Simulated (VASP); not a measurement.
# Zr in VASP: a series of runs, part 4 of 4

VASP 6.6.1.

## 6. Electric field gradients, LDA (equal xy, yz and zx shear strains of -1 %)

INCAR reads:

```
ALGO = Normal
EDIFF = 1E-8
ENCUT = 520
GGA = CA
ISIF = 2
ISMEAR = -1
LASPH = T
LCHARG = F
LEFG = T
LREAL = F
LWAVE = F
NBANDS = 12
NELM = 80
PREC = Accurate
SIGMA = 0.03
```

KPOINTS reads:

```
k-points
0
Gamma
  16 16 16
```

POSCAR reads:

```
Zr
1.0
   -1.8281000000      1.8100000000      1.8100000000
    1.8100000000     -1.8281000000      1.8100000000
    1.8100000000      1.8100000000     -1.8281000000
Zr
1
Direct
    0.0000000000      0.0000000000      0.0000000000
```

Potentials or basis: VASP PAW LDA potentials, release 64 (Zr_sv).

Started as:

```console
$ cat potpaw_LDA.64/Zr_sv/POTCAR > POTCAR
$ mpirun -np 1 vasp_std > vasp.out
```

OUTCAR:

```text
EDIFF = 1E-8
   ENCUT = 520
   GGA = CA
   ISIF = 2
   ISMEAR = -1
   LASPH = T
   LREAL = F
   NELM = 80
   PREC = Accurate

 ion  position               nearest neighbor table
   1  0.000  0.000  0.000-

  LATTYP: Found a trigonal (rhomboedric) cell.
 ALAT       =     3.1454967191
 COS(alpha) =    -0.3377371610

  Lattice vectors:

 A1 = (  -1.8281000000,   1.8100000000,   1.8100000000)
 A2 = (   1.8100000000,  -1.8281000000,   1.8100000000)
 A3 = (   1.8100000000,   1.8100000000,  -1.8281000000)

Analysis of symmetry for initial positions (statically):
=====================================================================
 Subroutine PRICEL returns:
 Original cell was already a primitive cell.

 Routine SETGRP: Setting up the symmetry group for a
 trigonal (rhombohedral) supercell.

 Subroutine GETGRP returns: Found 12 space group operations
 (whereof 12 operations were pure point group operations)
 out of a pool of 12 trial point group operations.

The static configuration has the point symmetry D_3d.

Analysis of symmetry for dynamics (positions and initial velocities):
=====================================================================
 Subroutine PRICEL returns:
 Original cell was already a primitive cell.

 Routine SETGRP: Setting up the symmetry group for a
 trigonal (rhombohedral) supercell.

 Subroutine GETGRP returns: Found 12 space group operations
 (whereof 12 operations were pure point group operations)
 out of a pool of 12 trial point group operations.

The dynamic configuration has the point symmetry D_3d.

 Subroutine INISYM returns: Found 12 space group operations
 (whereof 12 operations are pure point group operations),
 and found     1 'primitive' translations

----------------------------------------------------------------------------------------

                                     Primitive cell

  volume of cell :      23.7172

  direct lattice vectors                    reciprocal lattice vectors
    -1.828100000  1.810000000  1.810000000     0.002776452  0.277645202  0.277645202
     1.810000000 -1.828100000  1.810000000     0.277645202  0.002776452  0.277645202
     1.810000000  1.810000000 -1.828100000     0.277645202  0.277645202  0.002776452

  length of vectors
     3.145496719  3.145496719  3.145496719     0.392659427  0.392659427  0.392659427

  position of ions in fractional coordinates (direct lattice)
     0.000000000  0.000000000  0.000000000

  ion indices of the primitive-cell ions
   primitive index   ion index
                 1           1

----------------------------------------------------------------------------------------

 KPOINTS: k-points

Automatic generation of k-mesh.
 Grid dimensions read from file:
 generate k-points for:   16   16   16

 Generating k-lattice:

  Cartesian coordinates                     Fractional coordinates (reciprocal lattice)
     0.000173528  0.017352825  0.017352825     0.062500000  0.000000000  0.000000000
[... 72 lines left out ...]
   EMIN   =  10.00;   EMAX   =-10.00  energy-range for DOS
   EFERMI =   0.00;   METHOD = LEGACY
   ISMEAR =    -1;   SIGMA  =   0.03  broadening in eV -4-tet -1-fermi 0-gaus
   EFERMI_NEDOS =   21; number of points for ismear=-14 and -15
   IALGO  =     38    algorithm
   IMIX   =      4    mixing-type and parameters
     AMIX     =   0.40;   BMIX     =  1.00
     AMIX_MAG =   1.60;   BMIX_MAG =  1.00
  volume/ion in A,a.u.               =      23.72       160.05
  Fermi-wavevector in a.u.,A,eV,Ry     =   1.304510  2.465167 23.153681  1.701748
  Thomas-Fermi vector in A             =   2.435441
   LORBIT       =      0    0 simple, 1 ext, 2 COOP (PROOUT), +10 PAW based schemes
   GGA     = CA    functional components
   LHFCALC =     F    Hartree Fock is set to
   AEXX    =    0.0000 exact exchange contribution
   IVDW    =     0    specifies the selected vdW correction
   LEPSILON=     F    determine dielectric tensor
   LRPA    =     F    only Hartree local field effects (RPA)
 non-spin polarized calculation
  energy-cutoff  :      520.00
  volume of cell :       23.72
 maximum number of plane-waves:       658
   NGX = 11   NGY = 11   NGZ = 11

 number of electron      12.0000000 magnetization

 Free energy of the ion-electron system (eV)
  ---------------------------------------------------
  ext. energy  EPLUGINS =         0.00000000
  ---------------------------------------------------
  free energy    TOTEN  =        -9.16686870 eV

  energy without entropy =       -9.16071770  energy(sigma->0) =       -9.16379320

 E-fermi :   8.3079     XC(G=0): -11.2052

 val. band max:        8.3073252153   @ k =  -0.3125   0.1875   0.1250
 cond. band min:       8.3089203823   @ k =  -0.4375   0.2500  -0.0000
 fundamental gap:      0.0015951671
 Fermi energy:         8.3078562467

 k-point     1 :       0.0000    0.0000    0.0000
  band No.  band energies     occupation
      1     -39.9474      2.00000
      2     -17.6306      2.00000
      3     -17.6306      2.00000
      4     -17.6007      2.00000
      5       2.9941      2.00000
      6       9.2513      0.00000
      7       9.4368      0.00000
      8       9.4368      0.00000
      9      11.8198      0.00000
     10      11.8198      0.00000
     11      20.5418      0.00000
     12      20.7476      0.00000
[... 331 lines left out ...]
 k-point    24 :      -0.0625    0.0625    0.0000
  band No.  band energies     occupation
      1     -39.9422      2.00000
      2     -17.6675      2.00000
      3     -17.6390      2.00000
      4     -17.6037      2.00000
      5       3.1238      2.00000
      6       9.1866      0.00000
      7       9.3837      0.00000
      8       9.5609      0.00000
      9      11.6983      0.00000
     10      11.8223      0.00000
     11      20.8262      0.00000
     12      20.8537      0.00000

 [... further k-points ...]

------------------------ aborting loop because EDIFF is reached ----------------------------------------

  FORCE on cell =-STRESS in cart. coord.  units (eV):
  Direction    XX          YY          ZZ          XY          YZ          ZX
  --------------------------------------------------------------------------------------
  -------------------------------------------------------------------------------------
  Total       -1.4021324     -1.4021324     -1.4021324      0.0286261      0.0286261      0.0286261
  in kB      -94.7188820    -94.7188820    -94.7188820      1.9337900      1.9337900      1.9337900
  external PRESSURE =     -94.7188820 kB  Pullay stress =       0.0000000 kB

 VOLUME and BASIS-vectors are now :
 -----------------------------------------------------------------------------
  energy-cutoff  :      520.00
  volume of cell :       23.72
      direct lattice vectors                 reciprocal lattice vectors
    -1.828100000  1.810000000  1.810000000     0.002776452  0.277645202  0.277645202
     1.810000000 -1.828100000  1.810000000     0.277645202  0.002776452  0.277645202
     1.810000000  1.810000000 -1.828100000     0.277645202  0.277645202  0.002776452

 POSITION                                       TOTAL-FORCE (eV/Angst)
 -----------------------------------------------------------------------------------
      0.00000      0.00000      0.00000        -0.000000      0.000000      0.000000
 -----------------------------------------------------------------------------------
    total drift:                                0.000000      0.000000      0.000000

  FREE ENERGIE OF THE ION-ELECTRON SYSTEM (eV)
  ---------------------------------------------------
  free  energy   TOTEN  =        -9.1668687039 eV

  energy  without entropy=       -9.1607177009  energy(sigma->0) =       -9.16379320

 Electric field gradients (V/A^2)
---------------------------------------------------------------------
 ion       V_xx      V_yy      V_zz      V_xy      V_xz      V_yz
---------------------------------------------------------------------
   1      -0.000    -0.000    -0.000     5.553     5.553     5.553
---------------------------------------------------------------------

 Electric field gradients after diagonalization (V/A^2)
 (convention: |V_zz| > |V_xx| > |V_yy|)
----------------------------------------------------------------------
 ion       V_xx      V_yy      V_zz     asymmetry (V_yy - V_xx)/ V_zz
----------------------------------------------------------------------
   1      -5.553    -5.553    11.107       0.000
----------------------------------------------------------------------

           NMR quadrupolar parameters

 Cq : quadrupolar parameter    Cq=e*Q*V_zz/h
 eta: asymmetry parameters     (V_yy - V_xx)/ V_zz
 Q  : nuclear electric quadrupole moment in mb (millibarn)
----------------------------------------------------------------------
 ion       Cq(MHz)       eta       Q (mb)
----------------------------------------------------------------------
   1       0.027       0.000       1.000
----------------------------------------------------------------------
```

OSZICAR:

```text
N       E                     dE             d eps       ncg     rms          rms(c)
DAV:   1     0.867991990620E+02    0.86799E+02   -0.68934E+03 10024   0.998E+02
DAV:   2    -0.644356824932E+01   -0.93243E+02   -0.90695E+02 11732   0.271E+02
DAV:   3    -0.947349708511E+01   -0.30299E+01   -0.29812E+01 15120   0.414E+01
DAV:   4    -0.954245014585E+01   -0.68953E-01   -0.68908E-01 11620   0.583E+00
DAV:   5    -0.954391663837E+01   -0.14665E-02   -0.14665E-02 14188   0.631E-01    0.987E+00
DAV:   6    -0.922526335672E+01    0.31865E+00   -0.39988E-01 10908   0.557E+00    0.384E+00
DAV:   7    -0.916593555041E+01    0.59328E-01   -0.17942E-01 12432   0.345E+00    0.622E-01
DAV:   8    -0.916685962710E+01   -0.92408E-03   -0.95093E-03 11672   0.111E+00    0.103E-01
DAV:   9    -0.916687538680E+01   -0.15760E-04   -0.31446E-04 13064   0.166E-01    0.190E-02
DAV:  10    -0.916686877663E+01    0.66102E-05   -0.18329E-05 11452   0.421E-02    0.107E-02
DAV:  11    -0.916686876190E+01    0.14724E-07   -0.15111E-06 11756   0.117E-02    0.136E-03
DAV:  12    -0.916686870357E+01    0.58329E-07   -0.90503E-08 12412   0.277E-03    0.272E-04
DAV:  13    -0.916686870388E+01   -0.31105E-09   -0.81742E-09  8024   0.696E-04
   1 F= -.91668687E+01 E0= -.91637932E+01  d E =-.615100E-02
```

It took 28 s on 1 thread of Intel Xeon 6975P-C (Granite Rapids), shared host; peak memory 0.22 GiB.

What came out:

```yaml
Free_energy: -9.1669 eV
Pressure: -9.5 GPa
Band_gap_on_the_k_mesh: zero (bands 6 and 7 overlap by 1.73 eV)
Largest_electric_field_gradient_by_atom: Zr +11.1 V/Å²
```

Electric field gradients, principal values (V/Å²):
```
atom   least  middle  greatest (by size)
1 Zr  -5.553  -5.553              11.107
```

Caveat: the cell differs from its parent crystal (equal xy, yz and zx shear strains of -1 %); the cell stands under tension; without QUAD_EFG the Cq values of the log hold for a quadrupole moment of 1 mb, not for the nuclei.

## 7. Overview

| cell | gap on the mesh (eV) | pressure (GPa) |
| --- | --- | --- |
| a = 3.156 Å, angles 109.2, 109.2, 110.0°, 1 atom | none | -10.8 |
| a = 3.156 Å, angles 110.0°, 1 atom | none | -9.4 |
| a = 3.145 Å, angles 109.7°, 1 atom | none | -9.5 |

Alike in all rows: task electric field gradients; level LDA; potentials or basis VASP PAW LDA potentials, release 64 (Zr_sv); no spin polarisation; k mesh 16 × 16 × 16; cutoff (eV) 520; smearing fermi-dirac 0.03 eV.

Caveats: the cell stands under tension.

Absolute energies hang on the potentials; compare differences alone.
